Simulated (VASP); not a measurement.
A run of VASP 6.6.1:

File INCAR:

```
SYSTEM = YN
PREC = Accurate
ENCUT = 600
EDIFF = 1E-6
ISMEAR = 0
SIGMA = 0.01
LREAL = .False.
LASPH = .True.
NELM = 120
ALGO = Normal
ISIF = 2
LWAVE = .False.
LCHARG = .False.
GGA = PS
NBANDS = 24
GGA_COMPAT = .False.
```

KPOINTS

```
Automatic mesh
0
Gamma
  6 6 4
  0 0 0
```

POSCAR

```
YN
1.0
    4.0188710598      0.0000000000      0.0000000000
   -2.0094355299      3.4804444323      0.0000000000
    0.0000000000      0.0000000000      4.9042747438
Y N
2 2
Direct
    0.3333333333      0.6666666667      0.2500000000
    0.6666666667      0.3333333333      0.7500000000
    0.6666666667      0.3333333333      0.2500000000
    0.3333333333      0.6666666667      0.7500000000
```

Potentials or basis: VASP PAW PBE potentials, release 64 (Y_sv, N).

Run with:

```bash
$ cat potpaw_PBE.64/Y_sv/POTCAR potpaw_PBE.64/N/POTCAR > POTCAR
$ mpirun -np 1 vasp_std > vasp.out
```

Hardware: 1 thread of AMD EPYC 7R43 64-Core Processor (Zen 3), on a shared host.

How long does it take, and how much memory?

It took 55 s on 1 thread of AMD EPYC 7R43 64-Core Processor (Zen 3) (shared host), peak memory 0.19 GiB. Counts: scf iterations 14, k points 21.
